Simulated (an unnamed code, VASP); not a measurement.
# Two plane-wave programs on Sn

POSCAR

```
Sn
1.0
   -1.8128659500      1.8643243500      2.2214249000
    1.8128659500     -1.8643243500      2.2214249000
    1.8128659500      1.8643243500     -2.2214249000
Sn
1
Direct
    0.0000000000      0.0000000000      0.0000000000
```

File INCAR.step1:

```
  PREC = Accurate
  ENCUT = 520
  ISMEAR = 0
  SIGMA = 0.15
  LREAL = F
  LASPH = T
  NELM = 60
  NBANDS = 13
  GGA = PE
  ALGO = Normal
  EDIFF = 1E-4
  LWAVE = T
  LCHARG = F
```

The input INCAR.step2:

```
  PREC = Accurate
  ENCUT = 520
  EDIFF = 1E-7
  ISMEAR = 0
  SIGMA = 0.15
  LREAL = F
  LASPH = T
  NELM = 60
  ALGO = Normal
  ISIF = 2
  LWAVE = F
  LCHARG = F
  METAGGA = R2SCAN
  LMIXTAU = T
  NBANDS = 13
  ISTART = 1
```

File KPOINTS:

```
regular mesh
0
Gamma
  20 20 20
```

Input for the unnamed code:

```yaml
crystal:
  lattice:
    - [-1.81286595, 1.86432435, 2.2214249]
    - [1.81286595, -1.86432435, 2.2214249]
    - [1.81286595, 1.86432435, -2.2214249]
  atoms:
    - { symbol: Sn, position: [0.0, 0.0, 0.0] }
basis:
  ecutwfc: 500
kpoints:
  mp_grid: { grid: [20, 20, 20] }
hamiltonian:
  xc: r2scan
scf:
  occupations: { method: gaussian, width: 0.15 }
output:
  forces: true
  stress: true
  eigenvalues: true
```

Change from the starting cell: strain +0.050 along x and y, -0.050 along z, atoms carried along.

Alike in both runs: task single point; functional r2SCAN; k mesh 20 × 20 × 20; occupations gaussian, width 0.15 eV; no spin polarisation.

```csv
,VASP,unnamed code
version,VASP 6.6.1,unnamed code
potentials or method,"VASP PAW PBE potentials, release 64 (Sn_d)","scalar-relativistic, plane waves, PAW"
plane-wave cutoff (eV),520,500
valence electrons in the cell,14,14
```

```csv
,VASP,unnamed code,unnamed code less VASP
gap on the k mesh at the Fermi level (eV),none,none,-
pressure (GPa),-4.1,-4.1,+0.03
"traceless stress, the component that is largest in VASP (GPa)",-0.22,-0.22,-0.001
```

VASP's potentials were made for PBE, not for r2SCAN. A gap of «none» marks a metal or a gap that the smearing closes.

Time and hardware:

|  | unnamed code | VASP |
| --- | --- | --- |
| wall time | 88 s | not given |
| run on | 1 thread | 1 core |
| processor | Intel Xeon at 2.5 GHz (Skylake/Cascade Lake) | Intel Xeon Platinum 8259CL (Skylake/Cascade Lake) |
| launch command | `dft run input.yaml --threads 1 --pin off --max-ram 2560MiB --backend cpu --events-out ev --progress --plain --runs-dir out` | `mpirun -np 1 vasp_std > vasp.out` |

Each run was timed once on a shared host, so it is rough. A run may also have computed things that aren't shown. The unnamed code was a development build. These times show the scale of the cost.
